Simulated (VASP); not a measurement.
# B2N (P3m1) in VASP: single point with PBE

Aim: the single point of B2N with PBE.

All numbers are computed with VASP 6.6.1; they aren't measurements. Logs are shortened: lines on timing, memory, paths and dates and some standing lists are left out, and cuts for length are marked.

### Step 1. The cell of the first run

Symmetry: P3m1, No. 156, trigonal system. The conventional cell has a = 2.513 Å, b = 2.513 Å, c = 5.114 Å, α = 90.00°, β = 90.00°, γ = 120.00°. B (site symmetry 3m) has 1 N at 1.75 Å and 3 B at 2.21 Å within 2.3 Å. B (site symmetry 3m) has 3 N at 1.45 Å within 1.9 Å. Within 1.9 Å of N (site symmetry 3m) lie 4 B at 1.45 to 1.75 Å.

### Step 2. Single point, PBE

Contents of INCAR:

```
SYSTEM = B2N
  ALGO = Normal
  EDIFF = 1E-6
  ENCUT = 600
  GGA = PE
  GGA_COMPAT = .FALSE.
  ISIF = 2
  ISMEAR = 0
  LASPH = .TRUE.
  LCHARG = .TRUE.
  LELF = .TRUE.
  LREAL = .FALSE.
  LVHAR = .TRUE.
  LWAVE = .FALSE.
  NBANDS = 12
  NELM = 120
  PREC = Accurate
  SIGMA = 0.2
```

Contents of KPOINTS:

```
k-points
0
G
  9 9 4
  0 0 0
```

Contents of POSCAR:

```
B2N
1.0
    2.5134382795      0.0000000031      0.0000000000
   -1.2567191424      2.1767013993      0.0000000000
    0.0000000000      0.0000000000      5.1139062438
B N
2 1
Direct
    0.3333333333      0.6666666667      0.1571261736
    0.6666666667      0.3333333333      0.4837961369
    0.3333333333      0.6666666667      0.4989779395
```

Potentials or basis: VASP PAW PBE potentials, release 64 (B, N).

Started as:

```console
$ cat potpaw_PBE.64/B/POTCAR potpaw_PBE.64/N/POTCAR > POTCAR
$ mpirun -np 1 vasp_std > vasp.out
```

OUTCAR:

```text
SYSTEM = B2N
   EDIFF = 1E-6
   ENCUT = 600
   GGA = PE
   ISIF = 2
   ISMEAR = 0
   LASPH = .TRUE.
   LREAL = .FALSE.
   NELM = 120
   PREC = Accurate

 ion  position               nearest neighbor table
   1  0.333  0.667  0.157-   3 1.75
   2  0.667  0.333  0.484-   3 1.45   3 1.45   3 1.45
   3  0.333  0.667  0.499-   2 1.45   2 1.45   2 1.45   1 1.75

  LATTYP: Found a hexagonal cell.
 ALAT       =     2.5134382795
 C/A-ratio  =     2.0346257497

  Lattice vectors:

 A1 = (   2.5134382795,   0.0000000031,   0.0000000000)
 A2 = (  -1.2567191424,   2.1767013993,   0.0000000000)
 A3 = (   0.0000000000,   0.0000000000,   5.1139062438)

Analysis of symmetry for initial positions (statically):
=====================================================================
 Subroutine PRICEL returns:
 Original cell was already a primitive cell.

 Routine SETGRP: Setting up the symmetry group for a
 hexagonal supercell.

 Subroutine GETGRP returns: Found  6 space group operations
 (whereof  6 operations were pure point group operations)
 out of a pool of 24 trial point group operations.

The static configuration has the point symmetry C_3v.

Analysis of symmetry for dynamics (positions and initial velocities):
=====================================================================
 Subroutine PRICEL returns:
 Original cell was already a primitive cell.

 Routine SETGRP: Setting up the symmetry group for a
 hexagonal supercell.

 Subroutine GETGRP returns: Found  6 space group operations
 (whereof  6 operations were pure point group operations)
 out of a pool of 24 trial point group operations.

The dynamic configuration has the point symmetry C_3v.

 Subroutine INISYM returns: Found  6 space group operations
 (whereof  6 operations are pure point group operations),
 and found     1 'primitive' translations

----------------------------------------------------------------------------------------

                                     Primitive cell

  volume of cell :      27.9782

  direct lattice vectors                    reciprocal lattice vectors
     2.513438279  0.000000003  0.000000000     0.397861371  0.229705370  0.000000000
    -1.256719142  2.176701399  0.000000000    -0.000000001  0.459410739  0.000000000
     0.000000000  0.000000000  5.113906244     0.000000000  0.000000000  0.195545235

  length of vectors
     2.513438279  2.513438279  5.113906244     0.459410739  0.459410739  0.195545235
[... 92 lines left out ...]
   TEBEG  =    0.0;   TEEND  =   0.0 temperature during run
   PSTRESS=    0.0 pullay stress
   NELECT =      11.0000    total number of electrons
   NUPDOWN=      -1.0000    fix difference up-down
   EMIN   =  10.00;   EMAX   =-10.00  energy-range for DOS
   EFERMI =   0.00;   METHOD = LEGACY
   ISMEAR =     0;   SIGMA  =   0.20  broadening in eV -4-tet -1-fermi 0-gaus
   EFERMI_NEDOS =   21; number of points for ismear=-14 and -15
   IALGO  =     38    algorithm
   IMIX   =      4    mixing-type and parameters
     AMIX     =   0.40;   BMIX     =  1.00
     AMIX_MAG =   1.60;   BMIX_MAG =  1.00
  volume/ion in A,a.u.               =       9.33        62.94
  Fermi-wavevector in a.u.,A,eV,Ry     =   1.199313  2.266372 19.569954  1.438351
  Thomas-Fermi vector in A             =   2.335179
   LORBIT       =      0    0 simple, 1 ext, 2 COOP (PROOUT), +10 PAW based schemes
   GGA     = PE    functional components
   LHFCALC =     F    Hartree Fock is set to
   AEXX    =    0.0000 exact exchange contribution
   IVDW    =     0    specifies the selected vdW correction
   LEPSILON=     F    determine dielectric tensor
   LRPA    =     F    only Hartree local field effects (RPA)
 non-spin polarized calculation
 Gauss-broadening in eV      SIGMA  =   0.20
  energy-cutoff  :      600.00
  volume of cell :       27.98
 maximum number of plane-waves:       954
   NGX =  9   NGY =  9   NGZ = 21

 number of electron      10.9999999 magnetization

 Free energy of the ion-electron system (eV)
  ---------------------------------------------------
  ext. energy  EPLUGINS =         0.00000000
  ---------------------------------------------------
  free energy    TOTEN  =       -20.59359080 eV

  energy without entropy =      -20.58267189  energy(sigma->0) =      -20.58813135

 E-fermi :   5.2838     XC(G=0): -10.2459

 val. band max:        4.8408381697   @ k =   0.3333   0.1111   0.5000
 cond. band min:       5.3276992489   @ k =   0.3333   0.0000   0.0000
 fundamental gap:      0.4868610792
 Fermi energy:         5.2838156293

 k-point     1 :       0.0000    0.0000    0.0000
  band No.  band energies     occupation
      1     -17.3760      2.00000
      2      -6.8297      2.00000
      3      -1.6863      2.00000
      4      -0.5975      2.00000
      5      -0.5975      2.00000
      6       8.8346      0.00000
      7      11.8555      0.00000
      8      12.2717      0.00000
      9      12.2717      0.00000
     10      13.1989      0.00000
     11      13.1989      0.00000
     12      13.2319      0.00000
[... 331 lines left out ...]
 k-point    24 :      -0.1111    0.3333    0.2500
  band No.  band energies     occupation
      1     -15.8169      2.00000
      2      -5.2089      2.00000
      3      -4.8375      2.00000
      4      -3.0115      2.00000
      5       0.7647      2.00000
      6       6.6107      0.00000
      7       9.1791      0.00000
      8       9.9560      0.00000
      9      11.7638      0.00000
     10      12.5383      0.00000
     11      15.0714      0.00000
     12      16.9427      0.00000

 [... further k-points ...]

------------------------ aborting loop because EDIFF is reached ----------------------------------------

  FORCE on cell =-STRESS in cart. coord.  units (eV):
  Direction    XX          YY          ZZ          XY          YZ          ZX
  --------------------------------------------------------------------------------------
  -------------------------------------------------------------------------------------
  Total        0.1197971      0.1197971     -0.0363725      0.0000000      0.0000000      0.0000000
  in kB        6.8602028      6.8602028     -2.0828758      0.0000000      0.0000000      0.0000000
  external PRESSURE =       3.8791766 kB  Pullay stress =       0.0000000 kB

 VOLUME and BASIS-vectors are now :
 -----------------------------------------------------------------------------
  energy-cutoff  :      600.00
  volume of cell :       27.98
      direct lattice vectors                 reciprocal lattice vectors
     2.513438279  0.000000003  0.000000000     0.397861371  0.229705370  0.000000000
    -1.256719142  2.176701399  0.000000000    -0.000000001  0.459410739  0.000000000
     0.000000000  0.000000000  5.113906244     0.000000000  0.000000000  0.195545235

 POSITION                                       TOTAL-FORCE (eV/Angst)
 -----------------------------------------------------------------------------------
     -0.00000      1.45113      0.80353        -0.000000      0.000000     -0.030227
      1.25672      0.72557      2.47409         0.000000     -0.000000      0.008426
     -0.00000      1.45113      2.55173         0.000000      0.000000      0.021800
 -----------------------------------------------------------------------------------
    total drift:                                0.000001     -0.000000      0.000402

  FREE ENERGIE OF THE ION-ELECTRON SYSTEM (eV)
  ---------------------------------------------------
  free  energy   TOTEN  =       -20.5935908011 eV

  energy  without entropy=      -20.5826718911  energy(sigma->0) =      -20.58813135
```

OSZICAR:

```text
N       E                     dE             d eps       ncg     rms          rms(c)
DAV:   1     0.340654029764E+02    0.34065E+02   -0.57879E+03  1032   0.880E+02
DAV:   2    -0.194937137603E+02   -0.53559E+02   -0.51001E+02  1316   0.202E+02
DAV:   3    -0.218145059142E+02   -0.23208E+01   -0.23062E+01  1356   0.400E+01
DAV:   4    -0.218292355195E+02   -0.14730E-01   -0.14727E-01  1156   0.352E+00
DAV:   5    -0.218293528312E+02   -0.11731E-03   -0.11731E-03  1392   0.294E-01    0.742E+00
DAV:   6    -0.206953206392E+02    0.11340E+01   -0.32109E+00  1292   0.141E+01    0.354E+00
DAV:   7    -0.206191955380E+02    0.76125E-01   -0.31095E-01  1232   0.434E+00    0.222E+00
DAV:   8    -0.205930642207E+02    0.26131E-01   -0.61942E-02  1316   0.177E+00    0.302E-01
DAV:   9    -0.205931939899E+02   -0.12977E-03   -0.39634E-03  1272   0.594E-01    0.106E-01
DAV:  10    -0.205935428055E+02   -0.34882E-03   -0.78816E-04  1132   0.215E-01    0.329E-02
DAV:  11    -0.205935797982E+02   -0.36993E-04   -0.75750E-05  1368   0.742E-02    0.111E-02
DAV:  12    -0.205935902353E+02   -0.10437E-04   -0.12522E-05  1136   0.291E-02    0.455E-03
DAV:  13    -0.205935908011E+02   -0.56583E-06   -0.82220E-07  1316   0.667E-03
   1 F= -.20593591E+02 E0= -.20588131E+02  d E =-.109189E-01
```

stdout:

```text
POSCAR found type information on POSCAR B N
 POSCAR found :  2 types and       3 ions
 scaLAPACK will be used
 LDA part: xc-table for (Slater+PW92), standard interpolation
 POSCAR, INCAR and KPOINTS ok, starting setup
 FFT: planning ... GRIDC
 FFT: planning ... GRID_SOFT
 FFT: planning ... GRID
 WAVECAR not read
 entering main loop
```

It took 25 s on 1 thread of Intel Xeon 8259CL, shared host; peak memory 0.14 GiB.

Results:

```yaml
Free_energy: -20.5936 eV
Pressure: 0.4 GPa
Largest_force: 0.030 eV/Å
```

Forces in eV/Å, atoms in the order of the input:
```
B    0.000  0.000 -0.030
B    0.000  0.000  0.008
N    0.000  0.000  0.022
```

Stress tensor (GPa, compression positive):
```
 0.69  0.00  0.00
 0.00  0.69  0.00
 0.00  0.00 -0.21
```

Caveat: this functional lacks dispersion, which binds the layers, so the pressure and a relaxed spacing across them are unreliable.
